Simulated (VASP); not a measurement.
Wanted: the native input for a VASP 6.6.1 run.

- Task: single point
- Functional: PBE
- Potentials or basis: VASP PAW PBE potentials, release 64 (C, O)
- Cutoff: 520 eV
- k mesh: 4 × 4 × 4
- Occupations: gaussian, width 0.05 eV
- Spin: no spin polarisation
- Dipole correction: no
- Further INCAR settings: ALGO = Normal; EDIFF = 1e-07; NBANDS = 44

The structure of CO2 lies in POSCAR:

```
CO2
1.0
    6.0240232880      0.0000000000      0.0000000000
    0.0000000000      6.0240232880      0.0000000000
    0.0000000000      0.0000000000      6.3216100384
C O
4 8
Direct
    0.0000000000      0.0000000000      0.0000000000
    0.5000000000      0.0000000000      0.5000000000
    0.5000000000      0.5000000000      0.0000000000
    0.0000000000      0.5000000000      0.5000000000
    0.1114834447      0.1114834447      0.1114834447
    0.3885165553      0.8885165553      0.6114834447
    0.6114834447      0.3885165553      0.8885165553
    0.8885165553      0.6114834447      0.3885165553
    0.8885165553      0.8885165553      0.8885165553
    0.6114834447      0.1114834447      0.3885165553
    0.3885165553      0.6114834447      0.1114834447
    0.1114834447      0.3885165553      0.6114834447
```

The input as run:

INCAR

```
PREC     = Accurate       # precision mode
ENCUT    = 520            # plane-wave cutoff, eV
EDIFF    = 1E-7           # SCF threshold, eV
ISMEAR   = 0              # smearing method
SIGMA    = 0.05           # smearing width, eV
LREAL    = F              # projectors in reciprocal space
LASPH    = T              # aspherical terms in the spheres
NELM     = 60             # most SCF steps
ALGO     = Normal         # electronic algorithm
ISIF     = 2              # what is computed and relaxed
LWAVE    = F              # write WAVECAR
LCHARG   = F              # write CHGCAR
GGA      = PE             # functional
NBANDS   = 44             # bands
```

KPOINTS

```
Automatic mesh
0
Gamma
  4 4 4
```

Potentials or basis: VASP PAW PBE potentials, release 64 (C, O).

Run with:

```console
$ cat potpaw_PBE.64/C/POTCAR potpaw_PBE.64/O/POTCAR > POTCAR
$ mpirun -np 1 vasp_std > vasp.out
```

Results of the run:

```
Pressure               : -1.7 GPa
Largest force          : 0.675 eV/Å
Band gap on the k mesh : 6.49 eV
```

Caveat: this functional lacks dispersion, which holds the molecules together, so the pressure and a relaxed volume are unreliable.

It took 110 s on 1 thread of Intel(R) Xeon(R) 6975P-C (Granite Rapids) (shared host), peak memory 0.42 GiB.
